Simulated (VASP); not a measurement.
# Li2O (Fm-3m) in VASP: notebook

The runs below take Li2O through relaxation of cell and atoms, single point, with r2SCAN, PBEsol.

All numbers are computed with VASP 6.6.1; they aren't measurements. Logs are shortened: lines on timing, memory, paths and dates and some standing lists are left out, and cuts for length are marked.

## 1. The cell of the first run

It takes space group Fm-3m (No. 225, cubic). Conventional cell: a = 4.700 Å, b = 4.700 Å, c = 4.700 Å, α = 90.00°, β = 90.00°, γ = 90.00°. O (site symmetry m-3m) has 8 Li at 2.04 Å within 2.7 Å. Li (site symmetry -43m) has 4 O at 2.04 Å and 6 Li at 2.35 Å within 2.7 Å.

## 2. Relaxation of cell and atoms, r2SCAN (8.65 Å³/atom)

POSCAR

```
Li2O
1.0
    0.0000000000      2.3498940425      2.3498940425
    2.3498940425      0.0000000000      2.3498940425
    2.3498940425      2.3498940425      0.0000000000
O Li
1 2
Direct
    0.0000000000      0.0000000000      0.0000000000
    0.2500000000      0.2500000000      0.2500000000
    0.7500000000      0.7500000000      0.7500000000
```

INCAR.step1

```
ALGO     = Normal         # electronic algorithm
EDIFF    = 1E-6           # SCF threshold, eV
EDIFFG   = -0.005         # ionic threshold
EFERMI   = MIDGAP       
ENCUT    = 750            # plane-wave cutoff, eV
GGA_COMPAT= False        
IBRION   = 2              # ionic algorithm
ISIF     = 3              # what is computed and relaxed
ISMEAR   = 0              # smearing method
KPAR     = 4            
LASPH    = True           # aspherical terms in the spheres
LCHARG   = False          # write CHGCAR
LMIXTAU  = True         
LREAL    = False          # projectors in reciprocal space
LWAVE    = False          # write WAVECAR
METAGGA  = R2SCAN         # meta-GGA
NELM     = 120            # most SCF steps
NELMIN   = 4            
NSW      = 80             # ionic steps
POTIM    = 0.5            # step
PREC     = Accurate       # precision mode
SIGMA    = 0.03           # smearing width, eV
```

INCAR.step3

```
ALGO     = Normal         # electronic algorithm
EDIFF    = 1E-6           # SCF threshold, eV
EFERMI   = MIDGAP       
ENCUT    = 750            # plane-wave cutoff, eV
GGA_COMPAT= False        
ISIF     = 2              # what is computed and relaxed
ISMEAR   = 0              # smearing method
KPAR     = 4            
LASPH    = True           # aspherical terms in the spheres
LCHARG   = False          # write CHGCAR
LMIXTAU  = True         
LREAL    = False          # projectors in reciprocal space
LWAVE    = False          # write WAVECAR
METAGGA  = R2SCAN         # meta-GGA
NELM     = 120            # most SCF steps
PREC     = Accurate       # precision mode
SIGMA    = 0.03           # smearing width, eV
```

KPOINTS

```
Automatic mesh
0
Gamma
  7 7 7
  0 0 0
```

Potentials or basis: VASP PAW PBE potentials, release 64 (O, Li_sv).

Launch:

```bash
cat potpaw_PBE.64/O/POTCAR potpaw_PBE.64/Li_sv/POTCAR > POTCAR
cp INCAR.step1 INCAR
cp POSCAR.step1 POSCAR
mpirun -np 4 vasp_std > vasp.out
cp CONTCAR POSCAR
mpirun -np 4 vasp_std > vasp.out
cp CONTCAR POSCAR
cp INCAR.step3 INCAR
mpirun -np 4 vasp_std > vasp.out
```

OUTCAR:

```text
EDIFF = 1E-6
   EFERMI = MIDGAP
   ENCUT = 750
   ISIF = 2
   ISMEAR = 0
   LASPH = True
   LREAL = False
   METAGGA = R2SCAN
   NELM = 120
   PREC = Accurate

 Found     20 irreducible k-points:

 Following reciprocal coordinates:
            Coordinates               Weight
  0.000000  0.000000  0.000000      1.000000
  0.142857  0.000000  0.000000      8.000000
  0.285714  0.000000  0.000000      8.000000
  0.428571  0.000000  0.000000      8.000000
  0.142857  0.142857  0.000000      6.000000
  0.285714  0.142857  0.000000     24.000000
   k-points           NKPTS =     20   k-points in BZ     NKDIM =     20   number of bands    NBANDS=     10
   number of dos      NEDOS =    301   number of ions     NIONS =      3
   total plane-waves  NPLWV =  27000
   dimension x,y,z NGX =    30 NGY =   30 NGZ =   30
   dimension x,y,z NGXF=    60 NGYF=   60 NGZF=   60
   ions per type =               1   2
   NGX,Y,Z   is equivalent  to a cutoff of  15.42, 15.42, 15.42 a.u.
   NGXF,Y,Z  is equivalent  to a cutoff of  30.85, 30.85, 30.85 a.u.
 SYSTEM =  unknown system
   PREC   = accura    normal or accurate (medium, high low for compatibility)
   ISTART =      0    job   : 0-new  1-cont  2-samecut
   ICHARG =      2    charge: 1-file 2-atom 10-const
   ISPIN  =      1    spin polarized calculation?
   LNONCOLLINEAR =      F non collinear calculations
   LSORBIT =      F    spin-orbit coupling
   LASPH  =      T    aspherical Exc in radial PAW
   ENCUT  =  750.0 eV  55.12 Ry    7.42 a.u.   7.22  7.22  7.22*2*pi/ulx,y,z
   NELM   =    120;   NELMIN=  2; NELMDL=  0     # of ELM steps
   EDIFF  = 0.1E-05   stopping-criterion for ELM
   LREAL  =      F    real-space projection
   EDIFFG = 0.1E-04   stopping-criterion for IOM
   NSW    =      0    number of steps for IOM
   IBRION =     -1    ionic relax: 0-MD 1-quasi-New 2-CG
   NFREE  =      0    steps in history (QN), initial steepest desc. (CG)
   ISIF   =      2    stress and relaxation
   ISYM   =      2    0-nonsym 1-usesym 2-fastsym
   POTIM  = 0.5000    time-step for ionic-motion
   TEBEG  =    0.0;   TEEND  =   0.0 temperature during run

   SCALEE = 1.0000    scale energy and forces
   PSTRESS=    0.0 pullay stress
   NELECT =      12.0000    total number of electrons
   NUPDOWN=      -1.0000    fix difference up-down
   EMIN   =  10.00;   EMAX   =-10.00  energy-range for DOS
   EFERMI =   0.00;   METHOD = MIDGAP
   ISMEAR =     0;   SIGMA  =   0.03  broadening in eV -4-tet -1-fermi 0-gaus
   EFERMI_NEDOS =   21; number of points for ismear=-14 and -15
   IALGO  =     38    algorithm
   IMIX   =      4    mixing-type and parameters
     AMIX     =   0.40;   BMIX     =  1.00
     AMIX_MAG =   1.60;   BMIX_MAG =  1.00
  volume/ion in A,a.u.               =       7.97        53.79
  Fermi-wavevector in a.u.,A,eV,Ry     =   1.300959  2.458457 23.027794  1.692495
  Thomas-Fermi vector in A             =   2.432124
   LORBIT       =      0    0 simple, 1 ext, 2 COOP (PROOUT), +10 PAW based schemes
   METAGGA = R2SCAN    functional components
   LHFCALC =     F    Hartree Fock is set to
   AEXX    =    0.0000 exact exchange contribution
   IVDW    =     0    specifies the selected vdW correction
   LEPSILON=     F    determine dielectric tensor
   LRPA    =     F    only Hartree local field effects (RPA)

   CSHIFT  =0.1000    complex shift for real part using Kramers Kronig

   OMEGAMAX=  -1.0    maximum frequency
 non-spin polarized calculation
 Gauss-broadening in eV      SIGMA  =   0.03
  energy-cutoff  :      750.00
  volume of cell :       23.91
 maximum number of plane-waves:      1139
 NGX is ok and might be reduce to    30
   NGX = 15   NGY = 15   NGZ = 15

 number of electron      12.0000003 magnetization

 Free energy of the ion-electron system (eV)
  ---------------------------------------------------
  ext. energy  EPLUGINS =         0.00000000
  ---------------------------------------------------
  free energy    TOTEN  =       -16.84146514 eV

  energy without entropy =      -16.84146514  energy(sigma->0) =      -16.84146514

 E-fermi :   4.0493     XC(G=0): -10.4088

 val. band max:        1.0948645381   @ k =   0.0000   0.0000   0.0000
 cond. band min:       7.0038329421   @ k =   0.4286   0.4286   0.0000
 fundamental gap:      5.9089684040
 Fermi energy:         4.0493487401

 k-point     1 :       0.0000    0.0000    0.0000
  band No.  band energies     occupation
      1     -43.1531      2.00000
      2     -42.8029      2.00000
      3     -15.3232      2.00000
      4       1.0949      2.00000
      5       1.0949      2.00000
      6       1.0949      2.00000
      7       7.4394      0.00000
      8      14.3786      0.00000
      9      14.3786      0.00000
     10      14.3786      0.00000

 k-point     2 :       0.1429    0.0000    0.0000
  band No.  band energies     occupation
      1     -43.1328      2.00000
      2     -42.8176      2.00000
      3     -15.2879      2.00000
      4       0.4579      2.00000
      5       1.0005      2.00000
      6       1.0005      2.00000
      7       7.9583      0.00000
      8      14.4088      0.00000
      9      14.6552      0.00000
     10      14.6552      0.00000

 k-point     3 :       0.2857    0.0000    0.0000
  band No.  band energies     occupation
      1     -43.0776      2.00000
      2     -42.8600      2.00000
      3     -15.2036      2.00000
      4      -0.7497      2.00000
      5       0.8025      2.00000
      6       0.8025      2.00000
      7       9.2061      0.00000
      8      14.0212      0.00000
      9      14.7722      0.00000
     10      14.7722      0.00000

 k-point     4 :       0.4286    0.0000    0.0000
  band No.  band energies     occupation
      1     -43.0024      2.00000
      2     -42.9249      2.00000
      3     -15.1304      2.00000
      4      -1.5825      2.00000
      5       0.6561      2.00000
      6       0.6561      2.00000
      7      10.8187      0.00000
      8      12.8033      0.00000
      9      14.3968      0.00000
     10      14.3968      0.00000

 k-point     5 :       0.1429    0.1429    0.0000
  band No.  band energies     occupation
      1     -43.1271      2.00000
      2     -42.8213      2.00000
      3     -15.2770      2.00000
      4       0.6221      2.00000
      5       0.7939      2.00000
      6       0.7939      2.00000
      7       7.9837      0.00000
      8      14.5944      0.00000
      9      14.5944      0.00000
     10      15.0008      0.00000

 k-point     6 :       0.2857    0.1429    0.0000
  band No.  band energies     occupation
      1     -43.0866      2.00000
      2     -42.8513      2.00000
      3     -15.2108      2.00000
      4      -0.3274      2.00000
      5       0.5322      2.00000
      6       0.7138      2.00000
      7       8.6205      0.00000
      8      14.3711      0.00000
      9      14.8239      0.00000
     10      15.7094      0.00000

 [... further k-points ...]
[... 5 lines left out ...]
  --------------------------------------------------------------------------------------
  -------------------------------------------------------------------------------------
  Total       -0.0044211     -0.0044211     -0.0044211      0.0000000      0.0000000     -0.0000000
  in kB       -0.2962266     -0.2962266     -0.2962266      0.0000000      0.0000000     -0.0000000
  external PRESSURE =      -0.2962266 kB  Pullay stress =       0.0000000 kB

 VOLUME and BASIS-vectors are now :
 -----------------------------------------------------------------------------
  energy-cutoff  :      750.00
  volume of cell :       23.91
      direct lattice vectors                 reciprocal lattice vectors
     0.000000000  2.286624596  2.286624596    -0.218662915  0.218662915  0.218662915
     2.286624596  0.000000000  2.286624596     0.218662915 -0.218662915  0.218662915
     2.286624596  2.286624596  0.000000000     0.218662915  0.218662915 -0.218662915

 POSITION                                       TOTAL-FORCE (eV/Angst)
 -----------------------------------------------------------------------------------
      0.00000      0.00000      0.00000         0.000000      0.000000     -0.000000
      1.14331      1.14331      1.14331        -0.000000     -0.000000     -0.000000
      3.42994      3.42994      3.42994         0.000000      0.000000      0.000000
 -----------------------------------------------------------------------------------
    total drift:                                0.000000     -0.000000      0.000000

  FREE ENERGIE OF THE ION-ELECTRON SYSTEM (eV)
  ---------------------------------------------------
  free  energy   TOTEN  =       -16.8414651420 eV

  energy  without entropy=      -16.8414651420  energy(sigma->0) =      -16.84146514
```

OUTCAR.step1:

```text
EDIFF = 1E-6
   EDIFFG = -0.005
   EFERMI = MIDGAP
   ENCUT = 750
   IBRION = 2
   ISIF = 3
   ISMEAR = 0
   LASPH = True
   LREAL = False
[... 304 lines left out ...]
  -------------------------------------------------------------------------------------
  Total       -0.0003058     -0.0003058     -0.0003058     -0.0000000      0.0000000      0.0000000
  in kB       -0.0204699     -0.0204699     -0.0204699     -0.0000000      0.0000000      0.0000000
  external PRESSURE =      -0.0204699 kB  Pullay stress =       0.0000000 kB
[... 18 lines left out ...]
  FREE ENERGIE OF THE ION-ELECTRON SYSTEM (eV)
  ---------------------------------------------------
  free  energy   TOTEN  =       -16.8452516308 eV

  energy  without entropy=      -16.8452516308  energy(sigma->0) =      -16.84525163

 reached required accuracy - stopping structural energy minimisation
```

Run time: 88 s. Hardware: 4 MPI ranks of Intel Xeon Platinum 8488C (Sapphire Rapids), shared host; peak memory 0.17 GiB.

Results:

- Free energy: -16.8415 eV
- Relaxed volume: 7.97 Å³/atom
- Relaxed cell: a = 3.234 Å, b = 3.234 Å, c = 3.234 Å, α = 60.00°, β = 60.00°, γ = 60.00°
- Space group after relaxing (to 0.1 Å): Fm-3m (No. 225)
- Energy gained by relaxing: 13.8 meV/atom
- Ionic steps: 6
- Pressure after relaxing: 0.0 GPa
- Band gap on the k mesh: 5.91 eV (least direct gap 6.34 eV)

The path:
```tsv
step	energy change (eV)	largest force (eV/Å)	pressure (GPa)	volume (Å³)
1	0.0000	0.0000	-6.95	25.95
2	-0.0409	0.0000	-2.62	24.57
3	-0.0441	0.0000	1.11	23.68
4	-0.0453	0.0000	0.00	23.94
5	-0.0415	0.0000	-0.14	23.94
6	-0.0415	0.0000	0.00	23.91
```

Final structure:
```
O Li
1.0
     0.00000    2.28662    2.28662
     2.28662    0.00000    2.28662
     2.28662    2.28662    0.00000
O Li
1 2
Direct
  0.00000 0.00000 0.00000
  0.25000 0.25000 0.25000
  0.75000 0.75000 0.75000
```

Caveat: the PAW data sets were made with another functional, which shifts forces and pressure a little; an odd mesh through Γ misses points on the zone boundary, where band edges can lie.

## 3. Relaxation of cell and atoms, r2SCAN (8.65 Å³/atom)

POSCAR is that of step 2.

INCAR.step1, as its differences from that of step 2:

```diff
@@ -1,6 +1,6 @@
 ALGO     = Normal         # electronic algorithm
-EDIFF    = 1E-6           # SCF threshold, eV
-EDIFFG   = -0.005         # ionic threshold
+EDIFF    = 1E-7           # SCF threshold, eV
+EDIFFG   = -0.002         # ionic threshold
 EFERMI   = MIDGAP       
-ENCUT    = 750            # plane-wave cutoff, eV
+ENCUT    = 1050           # plane-wave cutoff, eV
 GGA_COMPAT= False
```

INCAR.step4

```
ALGO     = Normal         # electronic algorithm
EDIFF    = 1E-7           # SCF threshold, eV
EFERMI   = MIDGAP       
ENCUT    = 1050           # plane-wave cutoff, eV
GGA_COMPAT= False        
ISIF     = 2              # what is computed and relaxed
ISMEAR   = 0              # smearing method
KPAR     = 4            
LASPH    = True           # aspherical terms in the spheres
LCHARG   = False          # write CHGCAR
LMIXTAU  = True         
LREAL    = False          # projectors in reciprocal space
LWAVE    = False          # write WAVECAR
METAGGA  = R2SCAN         # meta-GGA
NELM     = 120            # most SCF steps
PREC     = Accurate       # precision mode
SIGMA    = 0.03           # smearing width, eV
```

KPOINTS

```
Automatic mesh
0
Gamma
  10 10 10
  0 0 0
```

Potentials or basis: VASP PAW PBE potentials, release 64 (O, Li_sv).

Launch:

```bash
cat potpaw_PBE.64/O/POTCAR potpaw_PBE.64/Li_sv/POTCAR > POTCAR
cp INCAR.step1 INCAR
cp POSCAR.step1 POSCAR
mpirun -np 4 vasp_std > vasp.out
cp CONTCAR POSCAR
mpirun -np 4 vasp_std > vasp.out
cp CONTCAR POSCAR
mpirun -np 4 vasp_std > vasp.out
cp CONTCAR POSCAR
cp INCAR.step4 INCAR
mpirun -np 4 vasp_std > vasp.out
```

It took 4 min on 4 MPI ranks of Intel Xeon Platinum 8488C (Sapphire Rapids), shared host; peak memory 0.24 GiB.

It converged, with:

```
Free energy                           : -16.8454 eV
Relaxed volume                        : 7.97 Å³/atom
Relaxed cell                          : a = 3.234 Å, b = 3.234 Å, c = 3.234 Å, α = 60.00°, β = 60.00°, γ = 60.00°
Space group after relaxing (to 0.1 Å) : Fm-3m (No. 225)
Energy gained by relaxing             : 14.1 meV/atom
Ionic steps                           : 8
Pressure after relaxing               : 0.0 GPa
Band gap on the k mesh                : 5.73 eV (least direct gap 6.35 eV)
```

The path:
```csv
step,energy change (eV),largest force (eV/Å),pressure (GPa),volume (Å³)
1,0.0000,0.0000,-6.85,25.95
2,-0.0393,0.0000,-2.64,24.59
3,-0.0377,0.0000,2.82,23.28
4,-0.0440,0.0000,-0.04,23.93
5,-0.0440,0.0000,0.12,23.89
6,-0.0440,0.0000,0.02,23.91
7,-0.0424,0.0000,0.04,23.91
8,-0.0424,0.0000,0.04,23.91
```

Final structure:
```xyz
3
Lattice="0.0000 2.2867 2.2867 2.2867 0.0000 2.2867 2.2867 2.2867 0.0000" Properties=species:S:1:pos:R:3 pbc="T T T"
O     0.0000    0.0000    0.0000
Li    1.1434    1.1434    1.1434
Li    3.4301    3.4301    3.4301
```

Levels at points of the mesh, in eV from the valence-band top:
```csv
k point,band 4,band 5,band 6,band 7,band 8,band 9
"(0.00, 0.00, 0.00)",0.00,0.00,0.00,6.35,13.28,13.28
"(0.50, 0.00, 0.00)",-2.79,-0.46,-0.46,10.28,11.19,13.23
"(0.50, 0.50, 0.00)",-1.58,-1.43,-1.43,5.73,15.05,15.05
```

Caveat: the PAW data sets were made with another functional, which shifts forces and pressure a little.

## 4. Single point, PBEsol

This run uses another cell than the first one, of 7.89 Å³/atom.

INCAR

```
SYSTEM = Li2O
PREC = Accurate
ENCUT = 750
EDIFF = 1E-6
ISMEAR = -1
SIGMA = 0.05
LREAL = .False.
LASPH = .True.
NELM = 120
ALGO = Normal
ISIF = 2
LWAVE = .False.
LCHARG = .False.
GGA = PS
NBANDS = 13
GGA_COMPAT = .False.
```

KPOINTS is that of step 3.

POSCAR

```
Li2O
1.0
    0.0000000000      2.2793542295      2.2793542295
    2.2793542295      0.0000000000      2.2793542295
    2.2793542295      2.2793542295      0.0000000000
O Li
1 2
Direct
    0.0000000000      0.0000000000      0.0000000000
    0.2500000000      0.2500000000      0.2500000000
    0.7500000000      0.7500000000      0.7500000000
```

Launch:

```bash
cat potpaw_PBE.64/O/POTCAR potpaw_PBE.64/Li_sv/POTCAR > POTCAR
mpirun -np 1 vasp_std > vasp.out
```

Run time: 26 s. Hardware: 1 thread of Intel Xeon Platinum 8488C (Sapphire Rapids), shared host; peak memory 0.16 GiB.

Results (log left out):

| Quantity | Value |
| --- | --- |
| Free energy | -14.7546 eV |
| Pressure | 1.3 GPa |
| Band gap on the k mesh | 4.90 eV (least direct gap 5.45 eV) |

Levels at points of the mesh, in eV from the valence-band top:
| k point | band 3 | band 4 | band 5 | band 6 | band 7 | band 8 | band 9 | band 10 |
| --- | --- | --- | --- | --- | --- | --- | --- | --- |
| (0.00, 0.00, 0.00) | -15.42 | 0.00 | 0.00 | 0.00 | 5.45 | 12.02 | 12.02 | 12.02 |
| (0.50, 0.00, 0.00) | -15.19 | -2.91 | -0.47 | -0.47 | 9.35 | 10.12 | 12.14 | 12.14 |
| (0.50, 0.50, 0.00) | -15.14 | -1.65 | -1.47 | -1.47 | 4.90 | 13.78 | 13.78 | 15.15 |

Caveat: the PAW data sets were made with another functional, which shifts forces and pressure a little.

(Part 1 of 2 ends here.)
